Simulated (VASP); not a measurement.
Write the native input for VASP 6.6.1 that does the following.

| Item | Value |
| --- | --- |
| Task | single point |
| Functional | PBEsol |
| Dispersion | D4 |
| Potentials or basis | VASP PAW PBE potentials, release 64 (Al, In_d, N) |
| Cutoff | 520 eV |
| k mesh | 4 × 4 × 1 |
| Occupations | fermi-dirac, width 0.05 eV |
| Spin | no spin polarisation |
| Dipole correction | no |
| Further INCAR settings | ALGO = Normal; EDIFF = 1e-06; NBANDS = 41 |

The structure of AlIn3N4 lies in POSCAR:

```
AlIn3N4
1.0
    3.5369290000      0.0000000000      0.0000000000
   -1.7684650000      3.0630700000      0.0000000000
    0.0000000000      0.0000000000     10.7288780000
Al In N
1 3 4
Direct
    0.7097820000      0.3546760000      0.2034230000
    0.6626520000      0.3105330000      0.6976490000
    0.2928300000      0.6488920000      0.4330810000
    0.3141610000      0.7113820000      0.9467590000
    0.3373390000      0.7092130000      0.1560370000
    0.3748190000      0.7118290000      0.6376380000
    0.6358730000      0.3049320000      0.3660850000
    0.6660860000      0.3984890000      0.9029540000
```

One way to write it, as run:

INCAR

```
  ALGO = Normal
  EDIFF = 1E-6
  ENCUT = 520
  GGA = PS
  GGA_COMPAT = F
  ISIF = 2
  ISMEAR = -1
  IVDW = 13
  LASPH = T
  LCHARG = F
  LREAL = F
  LWAVE = F
  NBANDS = 41
  NELM = 120
  PREC = Accurate
  SIGMA = 0.05
```

KPOINTS

```
k-points
0
Gamma
  4 4 1
```

Potentials or basis: VASP PAW PBE potentials, release 64 (Al, In_d, N).

The run is started by

```bash
$ cat potpaw_PBE.64/Al/POTCAR potpaw_PBE.64/In_d/POTCAR potpaw_PBE.64/N/POTCAR > POTCAR
$ mpirun -np 1 vasp_std > vasp.out
```

Results of the run:

The pressure is -2.4 GPa, the largest force is 3.434 eV/Å and the band gap on the k mesh is 0.25 eV. The dispersion energy per atom is -0.173 eV.

Caveat: the k points lie up to 0.59 Å⁻¹ apart; semilocal functionals underestimate gaps, and a narrow one can read as zero; the PAW data sets were made with another functional, which shifts forces and pressure a little; spin-orbit coupling is left out, which moves the levels of the heavy elements.

Wall time 110 s on 1 thread of Intel Xeon 8259CL (shared host), peak memory 0.25 GiB.
